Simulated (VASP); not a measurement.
Here is a VASP 6.6.1 calculation.

The input INCAR:

```
SYSTEM = Li2SnHgTe4
  PREC = Accurate
  ENCUT = 520
  EDIFF = 1E-6
  ISMEAR = 0
  SIGMA = 0.01
  LREAL = .False.
  LASPH = .True.
  NELM = 100
  ALGO = Normal
  ISIF = 2
  LWAVE = .False.
  LCHARG = .True.
  GGA = PE
  LELF = .True.
  LVHAR = .True.
  NBANDS = 38
```

KPOINTS

```
regular mesh
0
Gamma
  6 6 6
  0 0 0
```

POSCAR

```
Li2SnHgTe4
1.0
   -3.1726262042      3.1726262042      6.2950627870
    3.1726262042     -3.1726262042      6.2950627870
    3.1726262042      3.1726262042     -6.2950627870
Li Hg Sn Te
2 1 1 4
Direct
    0.7500000000      0.2500000000      0.5000000000
    0.2500000000      0.7500000000      0.5000000000
    0.0000000000      0.0000000000      0.0000000000
    0.5000000000      0.5000000000      0.0000000000
    0.8760082171      0.8760082171      0.4876684368
    0.1239917829      0.6116602197      0.0000000000
    0.6116602197      0.1239917829      0.0000000000
    0.3883397803      0.3883397803      0.5123315632
```

Potentials or basis: VASP PAW PBE potentials, release 64 (Li_sv, Hg, Sn_d, Te).

Run with:

```console
$ cat potpaw_PBE.64/Li_sv/POTCAR potpaw_PBE.64/Hg/POTCAR potpaw_PBE.64/Sn_d/POTCAR potpaw_PBE.64/Te/POTCAR > POTCAR
$ mpirun -np 1 vasp_std > vasp.out
```

(1) What does it give for the largest force?

(2) Estimate the band gap on the k mesh.

## Answers

(1) 0.289 eV/Å.

(2) 0.60 eV.

Caveat: spin-orbit coupling is left out, which moves the levels of the heavy elements.

The PBE single point behind this (8 atoms in its input) took 5.8 min of wall time on one MPI rank of AMD EPYC 9R14 (Zen 4). The host was shared, so the time is rough.
